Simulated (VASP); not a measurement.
# Mg2C2F5 (P4/mmm) in VASP: further runs

Mg2C2F5 is run at these levels: PBE; tasks: single point.

Everything below comes from runs of VASP 6.6.1. Logs are shortened: lines on timing, memory, paths and dates and some standing lists are left out, and cuts for length are marked.

## (1) The cell of the first run

Symmetry: P4/mmm, No. 123, tetragonal system. The conventional cell has a = 3.864 Å, b = 3.864 Å, c = 7.776 Å, α = 90.00°, β = 90.00°, γ = 90.00°. Within 2.6 Å of Mg (site symmetry 4mm) lie 5 F at 1.93 to 1.97 Å. C (site symmetry 4/mmm) has 8 F at 2.48 Å and 8 Mg at 3.36 Å within 3.4 Å. C (site symmetry 4/mmm) has 12 F at 2.73 to 3.03 Å and 8 Mg at 3.35 Å within 3.6 Å. F (site symmetry 2mm) has 2 Mg at 1.97 Å and 2 C at 2.48 Å within 2.6 Å. F (site symmetry 4/mmm) has 2 Mg at 1.93 Å within 2.6 Å.

The cell was generated, and may not be a known phase.

## (2) Single point, PBE

File INCAR:

```
PREC = Accurate ; ENCUT = 600
EDIFF = 1E-6 ; ISMEAR = 0
SIGMA = 0.1 ; LREAL = F
LASPH = T ; NELM = 120
ALGO = Normal ; ISIF = 2
LWAVE = F ; LCHARG = F
GGA = PE ; NBANDS = 34
GGA_COMPAT = F
```

File KPOINTS:

```
Automatic mesh
0
Gamma
  4 4 2
```

File POSCAR:

```
Mg2C2F5
1.0
    3.8640716200      0.0000000000      0.0000000000
    0.0000000000      3.8640716200      0.0000000000
    0.0000000000      0.0000000000      7.7757107000
Mg C F
2 2 5
Direct
    0.5000000000      0.5000000000      0.2516368300
    0.5000000000      0.5000000000      0.7483631700
    0.0000000000      0.0000000000      0.0000000000
    0.0000000000      0.0000000000      0.5000000000
    0.5000000000      0.0000000000      0.1994825300
    0.5000000000      0.0000000000      0.8005174700
    0.5000000000      0.5000000000      0.5000000000
    0.0000000000      0.5000000000      0.1994825300
    0.0000000000      0.5000000000      0.8005174700
```

Potentials or basis: VASP PAW PBE potentials, release 64 (Mg, C, F).

On the command line:

```sh
$ cat potpaw_PBE.64/Mg/POTCAR potpaw_PBE.64/C/POTCAR potpaw_PBE.64/F/POTCAR > POTCAR
$ mpirun -np 1 vasp_std > vasp.out
```

OUTCAR:

```text
PREC = Accurate
   ENCUT = 600
   EDIFF = 1E-6
   ISMEAR = 0
   LREAL = F
   LASPH = T
   NELM = 120
   ISIF = 2
   GGA = PE

 ion  position               nearest neighbor table
   1  0.500  0.500  0.252-   7 1.93   5 1.97   8 1.97   5 1.97   8 1.97
   2  0.500  0.500  0.748-   7 1.93   6 1.97   9 1.97   6 1.97   9 1.97
   3  0.000  0.000  0.000-
   4  0.000  0.000  0.500-
   5  0.500  0.000  0.199-   1 1.97   1 1.97
   6  0.500  0.000  0.801-   2 1.97   2 1.97
   7  0.500  0.500  0.500-   1 1.93   2 1.93
   8  0.000  0.500  0.199-   1 1.97   1 1.97
   9  0.000  0.500  0.801-   2 1.97   2 1.97

  LATTYP: Found a simple tetragonal cell.
 ALAT       =     3.8640716200
 C/A-ratio  =     2.0123101911

  Lattice vectors:

 A1 = (   3.8640716200,   0.0000000000,   0.0000000000)
 A2 = (   0.0000000000,   3.8640716200,   0.0000000000)
 A3 = (   0.0000000000,   0.0000000000,   7.7757107000)

Analysis of symmetry for initial positions (statically):
=====================================================================
 Subroutine PRICEL returns:
 Original cell was already a primitive cell.

 Routine SETGRP: Setting up the symmetry group for a
 simple tetragonal supercell.

 Subroutine GETGRP returns: Found 16 space group operations
 (whereof 16 operations were pure point group operations)
 out of a pool of 16 trial point group operations.

The static configuration has the point symmetry D_4h.

Analysis of symmetry for dynamics (positions and initial velocities):
=====================================================================
 Subroutine PRICEL returns:
 Original cell was already a primitive cell.

 Routine SETGRP: Setting up the symmetry group for a
 simple tetragonal supercell.

 Subroutine GETGRP returns: Found 16 space group operations
 (whereof 16 operations were pure point group operations)
 out of a pool of 16 trial point group operations.

The dynamic configuration has the point symmetry D_4h.

 Subroutine INISYM returns: Found 16 space group operations
 (whereof 16 operations are pure point group operations),
 and found     1 'primitive' translations

----------------------------------------------------------------------------------------

                                     Primitive cell

  volume of cell :     116.0995

  direct lattice vectors                    reciprocal lattice vectors
     3.864071620  0.000000000  0.000000000     0.258794375  0.000000000  0.000000000
     0.000000000  3.864071620  0.000000000     0.000000000  0.258794375  0.000000000
[... 96 lines left out ...]
   PSTRESS=    0.0 pullay stress
   NELECT =      47.0000    total number of electrons
   NUPDOWN=      -1.0000    fix difference up-down
   EMIN   =  10.00;   EMAX   =-10.00  energy-range for DOS
   EFERMI =   0.00;   METHOD = LEGACY
   ISMEAR =     0;   SIGMA  =   0.10  broadening in eV -4-tet -1-fermi 0-gaus
   EFERMI_NEDOS =   21; number of points for ismear=-14 and -15
   IALGO  =     38    algorithm
   IMIX   =      4    mixing-type and parameters
     AMIX     =   0.40;   BMIX     =  1.00
     AMIX_MAG =   1.60;   BMIX_MAG =  1.00
  volume/ion in A,a.u.               =      12.90        87.05
  Fermi-wavevector in a.u.,A,eV,Ry     =   1.211055  2.288563 19.955052  1.466655
  Thomas-Fermi vector in A             =   2.346583
   LORBIT       =      0    0 simple, 1 ext, 2 COOP (PROOUT), +10 PAW based schemes
   GGA     = PE    functional components
   LHFCALC =     F    Hartree Fock is set to
   AEXX    =    0.0000 exact exchange contribution
   IVDW    =     0    specifies the selected vdW correction
   LEPSILON=     F    determine dielectric tensor
   LRPA    =     F    only Hartree local field effects (RPA)
 non-spin polarized calculation
 Gauss-broadening in eV      SIGMA  =   0.10
  energy-cutoff  :      600.00
  volume of cell :      116.10
 maximum number of plane-waves:      3912
 NGX is ok and might be reduce to    32

 number of electron      46.9999980 magnetization

 Free energy of the ion-electron system (eV)
  ---------------------------------------------------
  ext. energy  EPLUGINS =         0.00000000
  ---------------------------------------------------
  free energy    TOTEN  =       -36.88390408 eV

  energy without entropy =      -36.82886351  energy(sigma->0) =      -36.85638380

 E-fermi :   1.2041     XC(G=0):  -9.1837

 val. band max:        1.1873231110   @ k =   0.2500   0.0000   0.0000
 cond. band min:       1.2065560392   @ k =   0.5000   0.0000   0.5000
 fundamental gap:      0.0192329282
 Fermi energy:         1.2040682616

 k-point     1 :       0.0000    0.0000    0.0000
  band No.  band energies     occupation
      1     -22.4586      2.00000
      2     -22.3412      2.00000
      3     -21.9803      2.00000
      4     -21.7972      2.00000
      5     -21.7568      2.00000
      6      -8.3964      2.00000
[... 433 lines left out ...]
     33      12.0911      0.00000
     34      12.0911      0.00000

------------------------ aborting loop because EDIFF is reached ----------------------------------------

  FORCE on cell =-STRESS in cart. coord.  units (eV):
  Direction    XX          YY          ZZ          XY          YZ          ZX
  --------------------------------------------------------------------------------------
  -------------------------------------------------------------------------------------
  Total       -1.8538813     -1.8538813     -0.6278602      0.0000000      0.0000000      0.0000000
  in kB      -25.5836242    -25.5836242     -8.6644914      0.0000000      0.0000000      0.0000000
  external PRESSURE =     -19.9439132 kB  Pullay stress =       0.0000000 kB

 VOLUME and BASIS-vectors are now :
 -----------------------------------------------------------------------------
  energy-cutoff  :      600.00
  volume of cell :      116.10
      direct lattice vectors                 reciprocal lattice vectors
     3.864071620  0.000000000  0.000000000     0.258794375  0.000000000  0.000000000
     0.000000000  3.864071620  0.000000000     0.000000000  0.258794375  0.000000000
     0.000000000  0.000000000  7.775710700     0.000000000  0.000000000  0.128605608

 POSITION                                       TOTAL-FORCE (eV/Angst)
 -----------------------------------------------------------------------------------
      1.93204      1.93204      1.95666         0.000000     -0.000000      0.458510
      1.93204      1.93204      5.81906        -0.000000     -0.000000     -0.458510
      0.00000      0.00000      0.00000         0.000000     -0.000000      0.000000
      0.00000      0.00000      3.88786         0.000000     -0.000000      0.000000
      1.93204      0.00000      1.55112         0.000000      0.000000     -0.252685
      1.93204      0.00000      6.22459        -0.000000      0.000000      0.252685
      1.93204      1.93204      3.88786         0.000000     -0.000000      0.000000
      0.00000      1.93204      1.55112         0.000000      0.000000     -0.252685
      0.00000      1.93204      6.22459        -0.000000      0.000000      0.252685
 -----------------------------------------------------------------------------------
    total drift:                                0.000000      0.000000     -0.000000

  FREE ENERGIE OF THE ION-ELECTRON SYSTEM (eV)
  ---------------------------------------------------
  free  energy   TOTEN  =       -36.8839040759 eV

  energy  without entropy=      -36.8288635141  energy(sigma->0) =      -36.85638380
```

OSZICAR:

```text
N       E                     dE             d eps       ncg     rms          rms(c)
DAV:   1     0.274449922875E+03    0.27445E+03   -0.26576E+04   816   0.142E+03
DAV:   2    -0.237470066322E+02   -0.29820E+03   -0.28220E+03  1000   0.295E+02
DAV:   3    -0.416351267336E+02   -0.17888E+02   -0.17578E+02   984   0.726E+01
DAV:   4    -0.417806363883E+02   -0.14551E+00   -0.14524E+00   968   0.729E+00
[... 13 lines left out ...]
DAV:  18    -0.368873675292E+02    0.16492E-02   -0.25267E-04   870   0.104E-01    0.889E-01
DAV:  19    -0.368841272680E+02    0.32403E-02   -0.59454E-04   886   0.174E-01    0.267E-01
DAV:  20    -0.368838909575E+02    0.23631E-03   -0.25903E-04   864   0.989E-02    0.260E-02
DAV:  21    -0.368839038120E+02   -0.12854E-04   -0.65578E-06   924   0.156E-02    0.168E-02
DAV:  22    -0.368839040759E+02   -0.26395E-06   -0.16013E-06   720   0.634E-03
   1 F= -.36883904E+02 E0= -.36856384E+02  d E =-.550406E-01
```

It took 2 min on 1 thread of Intel Xeon (Emerald Rapids), shared host; peak memory 0.26 GiB.

What came out:

* Free energy: -36.8839 eV
* Pressure: -2.0 GPa
* Largest force: 0.459 eV/Å
* Band gap on the k mesh: zero (an odd number of electrons rules out a gap without spin polarisation)

Forces on the atoms (eV/Å):
```
Mg   0.000  0.000  0.459
Mg   0.000  0.000 -0.459
C    0.000  0.000  0.000
C    0.000  0.000  0.000
F    0.000  0.000 -0.253
F    0.000  0.000  0.253
F    0.000  0.000  0.000
F    0.000  0.000 -0.253
F    0.000  0.000  0.253
```

Caveat: the k points lie up to 0.41 Å⁻¹ apart, too coarse for converged energies and pressures of a metal; an odd number of electrons without spin polarisation forces a metal; a magnetic or distorted state may lie lower.

## (3) Single point, PBE, collinear spin

File INCAR:

```
SYSTEM = Mg2C2F5
PREC     = Accurate       ! precision mode
ENCUT    = 600            ! plane-wave cutoff, eV
EDIFF    = 1E-6           ! SCF threshold, eV
ISMEAR   = 0              ! smearing method
SIGMA    = 0.1            ! smearing width, eV
LREAL    = .False.        ! projectors in reciprocal space
LASPH    = .True.         ! aspherical terms in the spheres
NELM     = 200            ! most SCF steps
ALGO     = Normal         ! electronic algorithm
ISIF     = 2              ! what is computed and relaxed
LWAVE    = .False.        ! write WAVECAR
LCHARG   = .False.        ! write CHGCAR
ISPIN    = 2              ! spin polarisation
MAGMOM   = 0 0 1 1 1 1 1 1 1 ! initial moments
LORBIT   = 11             ! projections on sites
GGA      = PE             ! functional
NBANDS   = 38             ! bands
GGA_COMPAT= .False.
```

File KPOINTS:

```
regular mesh
0
Gamma
  4 4 2
  0 0 0
```

POSCAR is that of step 2.

Potentials or basis: VASP PAW PBE potentials, release 64 (Mg, C, F).

On the command line:

```sh
$ cat potpaw_PBE.64/Mg/POTCAR potpaw_PBE.64/C/POTCAR potpaw_PBE.64/F/POTCAR > POTCAR
$ mpirun -np 1 vasp_std > vasp.out
```

OUTCAR:

```text
SYSTEM = Mg2C2F5
   PREC = Accurate
   ENCUT = 600
   EDIFF = 1E-6
   ISMEAR = 0
   LREAL = .False.
   LASPH = .True.
   NELM = 200
   ISIF = 2
   ISPIN = 2
   LORBIT = 11
   GGA = PE

 ion  position               nearest neighbor table
   1  0.500  0.500  0.252-   7 1.93   5 1.97   8 1.97   5 1.97   8 1.97
   2  0.500  0.500  0.748-   7 1.93   6 1.97   9 1.97   6 1.97   9 1.97
   3  0.000  0.000  0.000-
   4  0.000  0.000  0.500-
   5  0.500  0.000  0.199-   1 1.97   1 1.97
   6  0.500  0.000  0.801-   2 1.97   2 1.97
   7  0.500  0.500  0.500-   1 1.93   2 1.93
   8  0.000  0.500  0.199-   1 1.97   1 1.97
   9  0.000  0.500  0.801-   2 1.97   2 1.97

  LATTYP: Found a simple tetragonal cell.
 ALAT       =     3.8640716200
[... 1149 lines left out ...]
      1.93204      0.00000      6.22459        -0.000000     -0.000000      0.153120
      1.93204      1.93204      3.88786        -0.000000     -0.000000     -0.000000
      0.00000      1.93204      1.55112        -0.000000      0.000000     -0.153120
      0.00000      1.93204      6.22459        -0.000000      0.000000      0.153120
 -----------------------------------------------------------------------------------
    total drift:                                0.000000      0.000000     -0.000000

  FREE ENERGIE OF THE ION-ELECTRON SYSTEM (eV)
  ---------------------------------------------------
  free  energy   TOTEN  =       -37.8551753657 eV

  energy  without entropy=      -37.8217269170  energy(sigma->0) =      -37.83845114

 total charge

# of ion       s       p       d       tot
------------------------------------------
    1        0.122   0.150   0.072   0.345
    2        0.122   0.150   0.072   0.345
    3        1.114   0.806   0.000   1.921
    4        1.064   0.922   0.000   1.986
    5        1.734   4.361   0.000   6.095
    6        1.734   4.361   0.000   6.095
    7        1.733   4.369   0.000   6.103
    8        1.734   4.361   0.000   6.095
    9        1.734   4.361   0.000   6.095
--------------------------------------------------
tot         11.092  23.843   0.145  35.080

 magnetization (x)

# of ion       s       p       d       tot
------------------------------------------
    1        0.000   0.000   0.000   0.000
    2        0.000   0.000   0.000   0.000
    3        0.023   0.630   0.000   0.653
    4        0.033   0.874   0.000   0.907
    5        0.004   0.012   0.000   0.016
    6        0.004   0.012   0.000   0.016
    7        0.005  -0.002   0.000   0.003
    8        0.004   0.012   0.000   0.016
    9        0.004   0.012   0.000   0.016
--------------------------------------------------
tot          0.075   1.551   0.000   1.627
```

OSZICAR:

```text
N       E                     dE             d eps       ncg     rms          rms(c)
DAV:   1     0.263507338260E+03    0.26351E+03   -0.26755E+04  1824   0.128E+03
DAV:   2    -0.240264234179E+02   -0.28753E+03   -0.27131E+03  2204   0.275E+02
DAV:   3    -0.403746612088E+02   -0.16348E+02   -0.16164E+02  2202   0.636E+01
[... 14 lines left out ...]
DAV:  18    -0.378551680857E+02   -0.58814E-04   -0.75827E-05  1986   0.328E-02    0.318E-02
DAV:  19    -0.378551705233E+02   -0.24376E-05   -0.24951E-05  2058   0.261E-02    0.148E-02
DAV:  20    -0.378551737774E+02   -0.32541E-05   -0.53709E-06  2020   0.117E-02    0.616E-03
DAV:  21    -0.378551749636E+02   -0.11862E-05   -0.29264E-06  2020   0.865E-03    0.215E-03
DAV:  22    -0.378551753657E+02   -0.40212E-06   -0.52618E-07  1546   0.345E-03
   1 F= -.37855175E+02 E0= -.37838451E+02  d E =-.334484E-01  mag=     3.0000
```

Wall time 4 min (1 thread of Intel Xeon (Emerald Rapids), shared host); peak memory 0.35 GiB.

Results:

- Free energy: -37.8552 eV
- Pressure: -0.8 GPa
- Largest force: 0.375 eV/Å
- Band gap on the k mesh: zero (filled and empty bands overlap)
- Net moment: 3.00 μB per cell
- Site moments: Mg +0.00; C +0.65, +0.91; F +0.02, +0.00 (each value once) μB
- Valence electrons inside the program's atomic spheres: Mg 0.34; C 1.92, 1.99; F 6.09, 6.10 (each value once)

Forces in eV/Å, atoms in the order of the input:
```
Mg   0.000  0.000  0.375
Mg   0.000  0.000 -0.375
C    0.000  0.000  0.000
C    0.000  0.000  0.000
F    0.000  0.000 -0.153
F    0.000  0.000  0.153
F    0.000  0.000  0.000
F    0.000  0.000 -0.153
F    0.000  0.000  0.153
```

Caveat: the k points lie up to 0.41 Å⁻¹ apart.
